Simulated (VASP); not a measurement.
Ag:

```
CELL_PARAMETERS angstrom
0.00000 2.05218 2.05218
2.05218 0.00000 2.05218
2.05218 2.05218 0.00000
ATOMIC_POSITIONS crystal
Ag 0.00000 0.00000 0.00000
```

| Quantity | Value |
| --- | --- |
| Program | VASP 6.6.1 |
| Task | relaxation of cell and atoms |
| Functional | PBE |
| Potentials or basis | VASP PAW PBE potentials, release 64 (Ag) |
| Cutoff | 500 eV |
| k mesh | 16 × 16 × 16 |
| Occupations | methfessel-paxton, width 0.1 eV |
| Spin | no spin polarisation |

At the start: pressure 3.0 GPa; volume 17.29 Å³/atom.

**Question.** How do energy, volume and symmetry change on relaxing?

**Answer.** Over 3 steps the energy falls by 5.0 meV/atom and the volume is 17.83 Å³/atom (+3.2 %); space group Fm-3m (No. 225, to 0.1 Å) before and after.

The path:
| step | energy change (eV) | largest force (eV/Å) | pressure (GPa) | volume (Å³) |
| --- | --- | --- | --- | --- |
| 1 | 0.0000 | 0.0000 | 3.05 | 17.29 |
| 2 | -0.0038 | 0.0000 | -1.34 | 18.12 |
| 3 | -0.0050 | 0.0000 | 0.01 | 17.83 |

Final structure:
```xyz
1
Lattice="0.0000 2.0736 2.0736 2.0736 0.0000 2.0736 2.0736 2.0736 0.0000" Properties=species:S:1:pos:R:3 pbc="T T T"
Ag    0.0000    0.0000    0.0000
```

Cost: the PBE cell relaxation behind this took 34 s of wall time on one MPI rank of Intel Xeon 8481C. Command: `mpirun -np 1 vasp_std > vasp.out`. The host was shared with other jobs, which can slow a run.
